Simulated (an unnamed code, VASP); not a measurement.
**GaP: VASP beside the unnamed code**

```
Ga P
1.0
     0.00000    2.75330    2.75330
     2.75330    0.00000    2.75330
     2.75330    2.75330    0.00000
Ga P
1 1
Direct
  0.00000 0.00000 0.00000
  0.25000 0.25000 0.25000
```

Alike in both runs: functional PBE; k mesh 10 × 10 × 10; occupations gaussian, width 0.02 eV; no spin polarisation.

The unnamed code relaxed the structure, and its values are those at the end. VASP's run is a single point on that final structure, the one shown.

```csv
,VASP,unnamed code
version,VASP 6.6.1,unnamed code
potentials or method,"VASP PAW PBE potentials, release 64 (Ga_d, P)","scalar-relativistic, plane waves, PAW"
plane-wave cutoff (eV),500,420
valence electrons in the cell,18,18
```

The unnamed code gave:

| Quantity | Value |
| --- | --- |
| gap on the k mesh at the Fermi level (eV) | 1.58 |
| least direct gap on the mesh (eV) | 1.58 |
| pressure (GPa) | 0.0 |

Question: What did VASP give for the same quantities?

Answer: gap on the k mesh at the Fermi level (eV): 1.57; least direct gap on the mesh (eV): 1.57; pressure (GPa): -0.1.

The functional is the same, so the differences come from potentials, cutoffs and numerics.

Time and hardware:

- unnamed code: 5.4 s of wall time on 2 threads of an AMD EPYC 7R13 (Zen 3), started by `dft run input.yaml --threads 2 --pin off --max-ram 22528MiB --backend cpu --events-out ev --progress --plain --runs-dir out`.

Each run was timed once on a shared host, so it is rough. The unnamed code's time covers its whole relaxation, of 5 steps. The unnamed code was a development build.
